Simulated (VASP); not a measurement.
# SiNi2 (Pnma) in VASP: settings compared, part 2 of 4

VASP 6.6.1.

### Step 4. Single point, RPBE+D4, collinear spin, ferromagnetic start

This run uses another cell than the first one, of 10.52 Å³/atom.

INCAR reads:

```
SYSTEM = SiNi2
  ALGO = Normal
  EDIFF = 1E-6
  ENCUT = 520
  GGA = RP
  ISIF = 2
  ISMEAR = -1
  ISPIN = 2
  IVDW = 13
  KPAR = 4
  LASPH = .TRUE.
  LCHARG = .FALSE.
  LMAXMIX = 4
  LORBIT = 11
  LREAL = .FALSE.
  LWAVE = .FALSE.
  MAGMOM = 1 1 1 1 1 1 1 1 0 0 0 0
  NBANDS = 64
  NELM = 150
  PREC = Accurate
  SIGMA = 0.05
```

KPOINTS reads:

```
k-points
0
G
  6 7 4
  0 0 0
```

POSCAR reads:

```
SiNi2
1.0
    4.8851608344      0.0000000000      0.0000000000
    0.0000000000      3.6959764084      0.0000000000
    0.0000000000      0.0000000000      6.9922584366
Ni Si
8 4
Direct
    0.3283271667      0.7500000000      0.9394027699
    0.6716728333      0.2500000000      0.0605972301
    0.1716728333      0.2500000000      0.4394027699
    0.8283271667      0.7500000000      0.5605972301
    0.4563783326      0.7500000000      0.2913064357
    0.5436216674      0.2500000000      0.7086935643
    0.0436216674      0.2500000000      0.7913064357
    0.9563783326      0.7500000000      0.2086935643
    0.7943627315      0.7500000000      0.8874019750
    0.2056372685      0.2500000000      0.1125980250
    0.7056372685      0.2500000000      0.3874019750
    0.2943627315      0.7500000000      0.6125980250
```

Potentials or basis: VASP PAW PBE potentials, release 64 (Ni, Si).

Started as:

```
$ cat potpaw_PBE.64/Ni/POTCAR potpaw_PBE.64/Si/POTCAR > POTCAR
$ mpirun -np 4 vasp_std > vasp.out
```

OUTCAR:

```text
SYSTEM = SiNi2
   EDIFF = 1E-6
   ENCUT = 520
   GGA = RP
   ISIF = 2
   ISMEAR = -1
   ISPIN = 2
   IVDW = 13
   LASPH = .TRUE.
   LORBIT = 11
   LREAL = .FALSE.
   NELM = 150
   PREC = Accurate

 ion  position               nearest neighbor table
   1  0.328  0.750  0.939-  10 2.29  10 2.29  12 2.29   9 2.31   7 2.53   7 2.53   5 2.54   8 2.62
                             9 2.63   2 2.64   2 2.64   6 2.67   6 2.67
   2  0.672  0.250  0.061-   9 2.29   9 2.29  11 2.29  10 2.31   8 2.53   8 2.53   6 2.54   7 2.62
                            10 2.63   1 2.64   1 2.64   5 2.67   5 2.67
   3  0.172  0.250  0.439-  12 2.29  12 2.29  10 2.29  11 2.31   5 2.53   5 2.53   7 2.54   6 2.62
                            11 2.63   4 2.64   4 2.64   8 2.67   8 2.67
   4  0.828  0.750  0.561-  11 2.29  11 2.29   9 2.29  12 2.31   6 2.53   6 2.53   8 2.54   5 2.62
                            12 2.63   3 2.64   3 2.64   7 2.67   7 2.67
   5  0.456  0.750  0.291-  11 2.31  11 2.31  12 2.38   8 2.51   8 2.51   3 2.53   3 2.53   1 2.54
                            10 2.54  10 2.54   4 2.62   2 2.67   2 2.67
   6  0.544  0.250  0.709-  12 2.31  12 2.31  11 2.38   7 2.51   7 2.51   4 2.53   4 2.53   2 2.54
                             9 2.54   9 2.54   3 2.62   1 2.67   1 2.67
   7  0.044  0.250  0.791-   9 2.31   9 2.31  10 2.38   6 2.51   6 2.51   1 2.53   1 2.53   3 2.54
                            12 2.54  12 2.54   2 2.62   4 2.67   4 2.67
   8  0.956  0.750  0.209-  10 2.31  10 2.31   9 2.38   5 2.51   5 2.51   2 2.53   2 2.53   4 2.54
                            11 2.54  11 2.54   1 2.62   3 2.67   3 2.67
   9  0.794  0.750  0.887-   2 2.29   2 2.29   4 2.29   1 2.31   7 2.31   7 2.31   8 2.38   6 2.54
                             6 2.54   1 2.63  12 3.11  12 3.11
  10  0.206  0.250  0.113-   1 2.29   1 2.29   3 2.29   2 2.31   8 2.31   8 2.31   7 2.38   5 2.54
                             5 2.54   2 2.63  11 3.11  11 3.11
  11  0.706  0.250  0.387-   4 2.29   4 2.29   2 2.29   3 2.31   5 2.31   5 2.31   6 2.38   8 2.54
                             8 2.54   3 2.63  10 3.11  10 3.11
  12  0.294  0.750  0.613-   3 2.29   3 2.29   1 2.29   4 2.31   6 2.31   6 2.31   5 2.38   7 2.54
                             7 2.54   4 2.63   9 3.11   9 3.11

  LATTYP: Found a simple orthorhombic cell.
 ALAT       =     3.6959764084
 B/A-ratio  =     1.3217510867
 C/A-ratio  =     1.8918568908
[... 3269 lines left out ...]
  -------------------------------------------------------------------------------------
  Total      -0.09755     0.00916    -0.10568    -0.00000     0.00000     0.00000
  in kB      -1.23800     0.11627    -1.34109    -0.00000     0.00000     0.00000
  external pressure =       -0.82 kB  Pullay stress =        0.00 kB

 VOLUME and BASIS-vectors are now :
 -----------------------------------------------------------------------------
  energy-cutoff  :      520.00
  volume of cell :      126.25
      direct lattice vectors                 reciprocal lattice vectors
     4.885160834  0.000000000  0.000000000     0.204701551  0.000000000  0.000000000
     0.000000000  3.695976408  0.000000000     0.000000000  0.270564498  0.000000000
     0.000000000  0.000000000  6.992258437     0.000000000  0.000000000  0.143015309

 POSITION                                       TOTAL-FORCE (eV/Angst)
 -----------------------------------------------------------------------------------
      1.60393      2.77198      6.56855         0.000734     -0.000000     -0.001821
      3.28123      0.92399      0.42371        -0.000734      0.000000      0.001821
      0.83865      0.92399      3.07242        -0.000734     -0.000000     -0.001821
      4.04651      2.77198      3.91984         0.000734      0.000000      0.001821
      2.22948      2.77198      2.03689        -0.004491      0.000000     -0.005423
      2.65568      0.92399      4.95537         0.004491     -0.000000      0.005423
      0.21310      0.92399      5.53302         0.004491     -0.000000     -0.005423
      4.67206      2.77198      1.45924        -0.004491     -0.000000      0.005423
      3.88059      2.77198      6.20494        -0.009584      0.000000     -0.003126
      1.00457      0.92399      0.78731         0.009584     -0.000000      0.003126
      3.44715      0.92399      2.70881         0.009584     -0.000000     -0.003126
      1.43801      2.77198      4.28344        -0.009584      0.000000      0.003126
 -----------------------------------------------------------------------------------
    total drift:                                0.000000      0.000000      0.000000

  FREE ENERGIE OF THE ION-ELECTRON SYSTEM (eV)
  ---------------------------------------------------
  free  energy   TOTEN  =       -78.6037105248 eV

  energy  without entropy=      -78.5565983750  energy(sigma->0) =      -78.58015445

 total charge

# of ion       s       p       d       tot
------------------------------------------
    1        0.492   0.631   8.494   9.616
    2        0.492   0.631   8.494   9.616
    3        0.492   0.631   8.494   9.616
    4        0.492   0.631   8.494   9.616
    5        0.463   0.593   8.477   9.533
    6        0.463   0.593   8.477   9.533
    7        0.463   0.593   8.477   9.533
    8        0.463   0.593   8.477   9.533
    9        0.730   0.912   0.000   1.642
   10        0.730   0.912   0.000   1.642
   11        0.730   0.912   0.000   1.642
   12        0.730   0.912   0.000   1.642
--------------------------------------------------
tot          6.737   8.543  67.882  83.163

 magnetization (x)

# of ion       s       p       d       tot
------------------------------------------
    1        0.000   0.000  -0.000   0.000
    2        0.000   0.000  -0.000   0.000
    3        0.000   0.000  -0.000   0.000
    4        0.000   0.000  -0.000   0.000
    5        0.000   0.000  -0.000  -0.000
    6        0.000   0.000  -0.000  -0.000
    7        0.000   0.000  -0.000  -0.000
    8        0.000   0.000  -0.000  -0.000
    9        0.000   0.000   0.000   0.000
   10        0.000   0.000   0.000   0.000
   11        0.000   0.000   0.000   0.000
   12        0.000   0.000   0.000   0.000
--------------------------------------------------
tot          0.000   0.000  -0.000  -0.000
```

OSZICAR:

```text
N       E                     dE             d eps       ncg     rms          rms(c)
DAV:   1     0.761774210336E+03    0.76177E+03   -0.40773E+04 12288   0.197E+03
DAV:   2     0.811485268201E+01   -0.75366E+03   -0.71345E+03 12288   0.422E+02
DAV:   3    -0.724734819512E+02   -0.80588E+02   -0.74096E+02 12872   0.162E+02
DAV:   4    -0.754576247967E+02   -0.29841E+01   -0.29507E+01 14488   0.314E+01
DAV:   5    -0.755471448870E+02   -0.89520E-01   -0.89475E-01 15056   0.470E+00    0.364E+01
DAV:   6    -0.776204140965E+02   -0.20733E+01   -0.13728E+02 14400   0.124E+02    0.318E+01
DAV:   7    -0.659848884327E+02    0.11636E+02   -0.43546E+01 13968   0.797E+01    0.913E+00
DAV:   8    -0.678189149274E+02   -0.18340E+01   -0.79470E+00 16240   0.567E+01    0.145E+01
DAV:   9    -0.662407559473E+02    0.15782E+01   -0.28294E+00 15176   0.484E+01    0.325E+00
DAV:  10    -0.661669772217E+02    0.73779E-01   -0.53717E-01 15192   0.866E+00    0.110E+00
DAV:  11    -0.661733402566E+02   -0.63630E-02   -0.11626E-01 14280   0.248E+00    0.576E-01
DAV:  12    -0.661723316361E+02    0.10086E-02   -0.36511E-03 13696   0.376E-01    0.319E-01
DAV:  13    -0.661719897564E+02    0.34188E-03   -0.68541E-04 16104   0.234E-01    0.141E-01
DAV:  14    -0.661719996135E+02   -0.98571E-05   -0.15826E-04 16432   0.151E-01    0.575E-02
DAV:  15    -0.661720012899E+02   -0.16764E-05   -0.26335E-05 13352   0.389E-02    0.216E-02
DAV:  16    -0.661720043798E+02   -0.30899E-05   -0.23373E-06  9408   0.296E-02    0.108E-02
DAV:  17    -0.661720046459E+02   -0.26604E-06   -0.12055E-06  7520   0.100E-02
   1 F= -.78603711E+02 E0= -.78580154E+02  d E =-.471121E-01  mag=    -0.0003
```

stdout:

```text
POSCAR found type information on POSCAR NiSi
 POSCAR found :  2 types and      12 ions
 scaLAPACK will be used
 -----------------------------------------------------------------------------
|                                                                             |
|                                                                             |
|     You enforced a specific xc type in the INCAR file but a different       |
|     I HOPE YOU KNOW WHAT YOU ARE DOING!                                     |
|                                                                             |
 -----------------------------------------------------------------------------

 LDA part: xc-table for (Slater+PW92), standard interpolation
 POSCAR, INCAR and KPOINTS ok, starting setup
 FFT: planning ... GRIDC
 FFT: planning ... GRID_SOFT
 FFT: planning ... GRID
 WAVECAR not read
 entering main loop
```

It took 4 min on 4 MPI ranks of Intel Xeon 6975P-C (Granite Rapids), shared host; peak memory 0.61 GiB.

What came out:

```
Free energy                                           : -78.6037 eV
Pressure                                              : -0.1 GPa
Largest force                                         : 0.010 eV/Å
Band gap on the k mesh                                : zero (filled and empty bands overlap)
Net moment                                            : 0.00 μB per cell
Valence electrons inside the program's atomic spheres : Ni 9.62, 9.53 (each value once); Si 1.64
Dispersion energy per atom                            : -1.036 eV
```

Forces in eV/Å, atoms in the order of the input:
```
Ni   0.001  0.000 -0.002
Ni  -0.001  0.000  0.002
Ni  -0.001  0.000 -0.002
Ni   0.001  0.000  0.002
Ni  -0.004  0.000 -0.005
Ni   0.004  0.000  0.005
Ni   0.004  0.000 -0.005
Ni  -0.004  0.000  0.005
Si  -0.010  0.000 -0.003
Si   0.010  0.000  0.003
Si   0.010  0.000 -0.003
Si  -0.010  0.000  0.003
```

Caveat: the dispersion term is far too large for a dense solid, which distorts pressure and volume; the moments typed at the start vanished in this run; the PAW data sets were made with another functional, which shifts forces and pressure a little.

(Part 2 of 4 ends here.)
